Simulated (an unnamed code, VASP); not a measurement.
## MgSe: VASP beside the unnamed code

```
Mg Se
1.0
     0.01568    2.98262    2.94900
     2.98262    0.01568    2.94900
     2.99830    2.99830    0.00000
Mg Se
1 1
Direct
  0.00107 0.00107 0.99893
  0.24893 0.24893 0.25107
```

Change from the starting cell: strained cell.

Alike in both runs: functional PBEsol; k mesh 6 × 6 × 6; occupations gaussian, width 0.02 eV; no spin polarisation.

The unnamed code relaxed the structure, and its values are those at the end. VASP's run is a single point on that final structure, the one shown.

|  | VASP | unnamed code |
| --- | --- | --- |
| version | VASP 6.6.1 | unnamed code |
| potentials or method | VASP PAW PBE potentials, release 64 (Mg, Se) | scalar-relativistic, plane waves, PAW |
| plane-wave cutoff (eV) | 600 | 420 |
| valence electrons in the cell | 8 | 26 |

```tsv
	VASP	unnamed code	unnamed code less VASP
gap on the k mesh at the Fermi level (eV)	2.49	2.48	-0.003
least direct gap on the mesh (eV)	2.49	2.48	-0.003
pressure (GPa)	-0.1	-0.1	0.00
```

VASP's potentials were made for PBE, not for PBEsol. With one functional, cell and mesh, what is left measures potentials, basis and numerics. VASP's potentials hold 8 valence electrons a cell and the unnamed code's 26, so a difference there can come from the potentials and not from the codes. The unnamed code's warnings: stress scf threshold loose.

Run times:

- unnamed code: 3.6 s of wall time on 4 threads of an Arm Neoverse N1, started by `dft run input.yaml --threads 4 --pin off --max-ram 8192MiB --backend cpu --events-out ev --progress --plain --runs-dir out`.

Each time is that of a single run on a shared host, so it is rough. The unnamed code's time covers its whole relaxation, of 2 steps. The unnamed code was a development build. These times show the scale of the cost.
